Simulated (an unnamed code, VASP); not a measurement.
# Two plane-wave programs on Sc

```xyz
2
Lattice="3.2269 0.0000 0.0000 -1.6135 2.7946 0.0000 0.0000 0.0000 5.0094" Properties=species:S:1:pos:R:3 pbc="T T T"
Sc    0.0000    1.8631    1.2524
Sc    1.6135    0.9315    3.7571
```

Alike in both runs: task single point; functional LDA; k mesh 11 × 11 × 6; no spin polarisation.

|  | VASP | unnamed code |
| --- | --- | --- |
| version | VASP 6.6.1 | unnamed code |
| potentials or method | VASP PAW LDA potentials, release 64 (Sc_sv), cutoff 500 eV | plane waves (420 eV) with PAW, scalar-relativistic |
| occupations | methfessel-paxton of order 1, width 0.1 eV | cold, width 0.1 eV |
| valence electrons in the cell | 22 | 22 |

```csv
,VASP,unnamed code,unnamed code less VASP
pressure (GPa),-0.2,-0.3,-0.09
"traceless stress, the component that is largest in VASP (GPa)",-0.24,-0.27,-0.024
```

LDA's correlation is that of Perdew and Zunger in VASP and of Perdew and Wang (1992) in the unnamed code.

Time and hardware:

- unnamed code: 0.79 s of wall time on 2 threads of an Arm Neoverse V2, started by `dft run input.yaml --threads 2 --pin off --max-ram 5120MiB --backend cpu --events-out ev --progress --plain --runs-dir out`.

Each run was timed once on a host shared with other jobs, which can slow it. A time includes anything else that the run computed. The unnamed code was a development build. These times show the scale of the cost.
